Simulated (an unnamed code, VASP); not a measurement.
**CsH4Rh3: VASP beside the unnamed code**

```
Cs H Rh
1.0
     4.88001    0.00000    0.00000
     0.00000    4.88001    0.00000
     0.00000    0.00000    4.88001
Cs H Rh
1 4 3
Direct
  0.50000 0.50000 0.50000
  0.50000 0.00000 0.00000
  0.00000 0.50000 0.00000
  0.00000 0.00000 0.50000
  0.00000 0.00000 0.00000
  0.00000 0.50000 0.50000
  0.50000 0.00000 0.50000
  0.50000 0.50000 0.00000
```

Alike in both runs: functional PBE; k mesh 8 × 8 × 8; occupations gaussian, width 0.1 eV; collinear spin.

The unnamed code relaxed the structure, and its values are those at the end. VASP's run is a single point on that final structure, the one shown.

```csv
,VASP,unnamed code
version,VASP 6.6.1,unnamed code
potentials or method,"VASP PAW PBE potentials, release 64 (Cs_sv, H, Rh_pv)","scalar-relativistic, plane waves, PAW"
plane-wave cutoff (eV),500,420
valence electrons in the cell,58,64
```

```tsv
	VASP	unnamed code	unnamed code less VASP
gap on the k mesh at the Fermi level (eV)	none	none	-
pressure (GPa)	3.3	0.0	-3.28
net moment per atom (μB)	0.12	0.12	+0.001
size of the moment on the site where the two differ most (μB)	0.34	0.69	+0.346
```

Site moments also hang on the region over which each program counts them. A gap of «none» marks a metal or a gap that the smearing closes. VASP's potentials hold 58 valence electrons a cell and the unnamed code's 64, so a difference there can come from the potentials and not from the codes.

Spin-orbit coupling is off throughout.

Cost of the runs:

- unnamed code: 68 s of wall time on 1 thread of an Arm Neoverse V2, started by `dft run input.yaml --threads 1 --pin off --max-ram 2048MiB --backend cpu --events-out ev --progress --plain --runs-dir out`.

Each run was timed once on a host shared with other jobs, which can slow it. The unnamed code's time covers its whole relaxation, of 3 steps. The unnamed code was a development build. These times show the scale of the cost.
